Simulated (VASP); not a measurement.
# AlAs in VASP: single point with PBEsol

Aim: the single point of AlAs with PBEsol.

Program: VASP 6.6.1. These are calculated values, not measurements. Logs are shortened: lines on timing, memory, paths and dates and some standing lists are left out, and cuts for length are marked.

## Step 1: The cell of the first run

The cell holds a slab with vacuum, 8 atoms: a = 4.003 Å, b = 4.003 Å, c = 27.622 Å, α = 90.00°, β = 90.00°, γ = 120.00°.

## Step 2: Single point, PBEsol

Contents of INCAR:

```
SYSTEM = AlAs
PREC = Accurate
ENCUT = 400
EDIFF = 1E-6
ISMEAR = 0
SIGMA = 0.05
LREAL = .False.
LASPH = .True.
NELM = 120
ALGO = Normal
ISIF = 2
LWAVE = .False.
LCHARG = .False.
LDIPOL = .True.
IDIPOL = 3
DIPOL = 0.5 0.5 0.501
GGA = PS
NBANDS = 26
GGA_COMPAT = .False.
NELMDL = -8
```

Contents of KPOINTS:

```
regular mesh
0
Gamma
  18 18 1
  0 0 0
```

Contents of POSCAR:

```
AlAs
1.0
    4.0027900700      0.0000000000      0.0000000000
   -2.0013950300      3.4665178800      0.0000000000
    0.0000000000      0.0000000000     27.6218593534
As Al
4 4
Direct
    0.0000000000      0.0000000000      0.3077272928
    0.3333333332      0.6666666673      0.4260489540
    0.6666666659      0.3333333332      0.5465723364
    0.0000000000      0.0000000000      0.6664989782
    0.3333333332      0.6666666673      0.3373077132
    0.6666666659      0.3333333332      0.4556293745
    0.0000000000      0.0000000000      0.5745410281
    0.3333333332      0.6666666673      0.6926282093
```

Potentials or basis: VASP PAW PBE potentials, release 64 (As, Al).

Started as:

```console
$ cat potpaw_PBE.64/As/POTCAR potpaw_PBE.64/Al/POTCAR > POTCAR
$ mpirun -np 1 vasp_std > vasp.out
```

OUTCAR:

```text
SYSTEM = AlAs
   PREC = Accurate
   ENCUT = 400
   EDIFF = 1E-6
   ISMEAR = 0
   LREAL = .False.
   LASPH = .True.
   NELM = 120
   ISIF = 2
   GGA = PS
   NELMDL = -8

 ion  position               nearest neighbor table
   1  0.000  0.000  0.308-   5 2.45   5 2.45   5 2.45
   2  0.333  0.667  0.426-   5 2.45   6 2.45   6 2.45   6 2.45
   3  0.667  0.333  0.547-   7 2.44   7 2.44   7 2.44   6 2.51
   4  0.000  0.000  0.666-   8 2.42   8 2.42   8 2.42   7 2.54
   5  0.333  0.667  0.337-   2 2.45   1 2.45   1 2.45   1 2.45
   6  0.667  0.333  0.456-   2 2.45   2 2.45   2 2.45   3 2.51
   7  0.000  0.000  0.575-   3 2.44   3 2.44   3 2.44   4 2.54
   8  0.333  0.667  0.693-   4 2.42   4 2.42   4 2.42

  LATTYP: Found a hexagonal cell.
 ALAT       =     4.0027900700
 C/A-ratio  =     6.9006515132

  Lattice vectors:

 A1 = (   4.0027900700,   0.0000000000,   0.0000000000)
 A2 = (  -2.0013950300,   3.4665178800,   0.0000000000)
 A3 = (   0.0000000000,   0.0000000000,  27.6218593534)

Analysis of symmetry for initial positions (statically):
=====================================================================
 Subroutine PRICEL returns:
 Original cell was already a primitive cell.

 Routine SETGRP: Setting up the symmetry group for a
 hexagonal supercell.

 Subroutine GETGRP returns: Found  6 space group operations
 (whereof  6 operations were pure point group operations)
 out of a pool of 24 trial point group operations.

The static configuration has the point symmetry C_3v.

Analysis of symmetry for dynamics (positions and initial velocities):
=====================================================================
 Subroutine PRICEL returns:
 Original cell was already a primitive cell.

 Routine SETGRP: Setting up the symmetry group for a
 hexagonal supercell.

 Subroutine GETGRP returns: Found  6 space group operations
 (whereof  6 operations were pure point group operations)
 out of a pool of 24 trial point group operations.

The dynamic configuration has the point symmetry C_3v.

 Subroutine INISYM returns: Found  6 space group operations
 (whereof  6 operations are pure point group operations),
 and found     1 'primitive' translations

----------------------------------------------------------------------------------------
[... 115 lines left out ...]
   PSTRESS=    0.0 pullay stress
   NELECT =      32.0000    total number of electrons
   NUPDOWN=      -1.0000    fix difference up-down
   EMIN   =  10.00;   EMAX   =-10.00  energy-range for DOS
   EFERMI =   0.00;   METHOD = LEGACY
   ISMEAR =     0;   SIGMA  =   0.05  broadening in eV -4-tet -1-fermi 0-gaus
   EFERMI_NEDOS =   21; number of points for ismear=-14 and -15
   IALGO  =     38    algorithm
   IMIX   =      4    mixing-type and parameters
     AMIX     =   0.40;   BMIX     =  1.00
     AMIX_MAG =   1.60;   BMIX_MAG =  1.00
  volume/ion in A,a.u.               =      47.91       323.31
  Fermi-wavevector in a.u.,A,eV,Ry     =   0.715520  1.352137  6.965759  0.511969
  Thomas-Fermi vector in A             =   1.803702
   LORBIT       =      0    0 simple, 1 ext, 2 COOP (PROOUT), +10 PAW based schemes
   GGA     = PS    functional components
   LHFCALC =     F    Hartree Fock is set to
   AEXX    =    0.0000 exact exchange contribution
   IVDW    =     0    specifies the selected vdW correction
   LEPSILON=     F    determine dielectric tensor
   LRPA    =     F    only Hartree local field effects (RPA)
 non-spin polarized calculation
 Gauss-broadening in eV      SIGMA  =   0.05
  energy-cutoff  :      400.00
  volume of cell :      383.27
 maximum number of plane-waves:      7035
 NGX is ok and might be reduce to    28

 dipolmoment           0.000000      0.000000      0.000311 electrons x Angstroem

 number of electron      31.9999999 magnetization

 dipolmoment           0.000000      0.000000     -0.194161 electrons x Angstroem

 Free energy of the ion-electron system (eV)
  ---------------------------------------------------
  ext. energy  EPLUGINS =         0.00000000
  ---------------------------------------------------
  free energy    TOTEN  =       -37.60196426 eV

  energy without entropy =      -37.59000448  energy(sigma->0) =      -37.59598437

 E-fermi :  -0.3993     XC(G=0):  -4.8924

 val. band max:       -0.4033884288   @ k =   0.3889   0.2222   0.0000
 cond. band min:      -0.3956963573   @ k =   0.3889   0.1667   0.0000
 fundamental gap:      0.0076920715
 Fermi energy:        -0.3993195659

 k-point     1 :       0.0000    0.0000    0.0000
  band No.  band energies     occupation
      1     -13.3210      2.00000
      2     -12.5912      2.00000
      3     -11.8947      2.00000
      4     -10.7590      2.00000
      5      -6.3766      2.00000
      6      -4.9590      2.00000
[... 685 lines left out ...]
     25       3.9681      0.00000
     26       4.5080      0.00000

 [... further k-points ...]

------------------------ aborting loop because EDIFF is reached ----------------------------------------

 vacuum level on the upper side and lower side of the slab       (xc-potential included)        -1.403         1.074

  FORCE on cell =-STRESS in cart. coord.  units (eV):
  Direction    XX          YY          ZZ          XY          YZ          ZX
  --------------------------------------------------------------------------------------
  -------------------------------------------------------------------------------------
  Total        0.3572307      0.3572307      1.0473106      0.0000000      0.0000000      0.0000000
  in kB        1.4933107      1.4933107      4.3780116      0.0000000      0.0000000      0.0000000
  external PRESSURE =       2.4548777 kB  Pullay stress =       0.0000000 kB

 VOLUME and BASIS-vectors are now :
 -----------------------------------------------------------------------------
  energy-cutoff  :      400.00
  volume of cell :      383.27
      direct lattice vectors                 reciprocal lattice vectors
     4.002790070  0.000000000  0.000000000     0.249825742  0.144236959  0.000000000
    -2.001395030  3.466517880  0.000000000     0.000000000  0.288473920  0.000000000
     0.000000000  0.000000000 27.621859353     0.000000000  0.000000000  0.036203211

 POSITION                                       TOTAL-FORCE (eV/Angst)
 -----------------------------------------------------------------------------------
      0.00000      0.00000      8.50000        -0.000000      0.000000      0.053135
      0.00000      2.31101     11.76826        -0.000000     -0.000000      0.642021
      2.00140      1.15551     15.09734         0.000000     -0.000000      0.007375
      0.00000      0.00000     18.40994         0.000000      0.000000      0.001681
      0.00000      2.31101      9.31707         0.000000      0.000000     -0.518997
      2.00140      1.15551     12.58533        -0.000000      0.000000     -0.203817
      0.00000      0.00000     15.86989         0.000000      0.000000      0.012306
      0.00000      2.31101     19.13168        -0.000000      0.000000      0.006295
 -----------------------------------------------------------------------------------
    total drift:                                0.000000     -0.000000     -0.000126

  FREE ENERGIE OF THE ION-ELECTRON SYSTEM (eV)
  ---------------------------------------------------
  free  energy   TOTEN  =       -37.6019642613 eV

  energy  without entropy=      -37.5900044839  energy(sigma->0) =      -37.59598437

 vacuum level on the upper side and lower side of the slab         2.916         5.455
```

OSZICAR:

```text
N       E                     dE             d eps       ncg     rms          rms(c)
DAV:   1     0.131378217701E+03    0.13138E+03   -0.88692E+03  1924   0.733E+02
DAV:   2    -0.241361321089E+02   -0.15551E+03   -0.14630E+03  2832   0.143E+02
DAV:   3    -0.394384508308E+02   -0.15302E+02   -0.15098E+02  2376   0.466E+01
[... 27 lines left out ...]
DAV:  31    -0.376019558586E+02   -0.87408E-05   -0.76424E-07  1822   0.503E-03    0.638E-03
DAV:  32    -0.376019601227E+02   -0.42641E-05   -0.23105E-07  1816   0.134E-03    0.633E-03
DAV:  33    -0.376019620996E+02   -0.19770E-05   -0.12813E-07  1726   0.221E-03    0.722E-04
DAV:  34    -0.376019634949E+02   -0.13953E-05   -0.71157E-08  1514   0.718E-04    0.267E-04
DAV:  35    -0.376019642613E+02   -0.76640E-06   -0.31364E-08  1384   0.570E-04
   1 F= -.37601964E+02 E0= -.37595984E+02  d E =-.119598E-01
```

It took 6.4 min on 1 thread of Intel Xeon 8481C, shared host; peak memory 0.49 GiB.

Results:

```yaml
Free_energy: -37.6020 eV
Largest_force: 0.642 eV/Å
Band_gap_on_the_k_mesh: zero (bands 16 and 17 overlap by 0.26 eV)
```

Forces on the atoms (eV/Å):
```
As   0.000  0.000  0.053
As   0.000  0.000  0.642
As   0.000  0.000  0.007
As   0.000  0.000  0.002
Al   0.000  0.000 -0.519
Al   0.000  0.000 -0.204
Al   0.000  0.000  0.012
Al   0.000  0.000  0.006
```

Levels at points of the mesh, in eV from the Fermi level:
| k point | band 14 | band 15 | band 16 | band 17 | band 18 | band 19 |
| --- | --- | --- | --- | --- | --- | --- |
| (0.00, 0.00, 0.00) | -0.66 | 0.25 | 0.25 | 0.31 | 0.98 | 1.67 |
| (0.50, 0.00, 0.00) | -1.84 | -0.82 | -0.37 | 0.05 | 0.62 | 1.53 |

Caveat: the PAW data sets were made with another functional, which shifts forces and pressure a little.
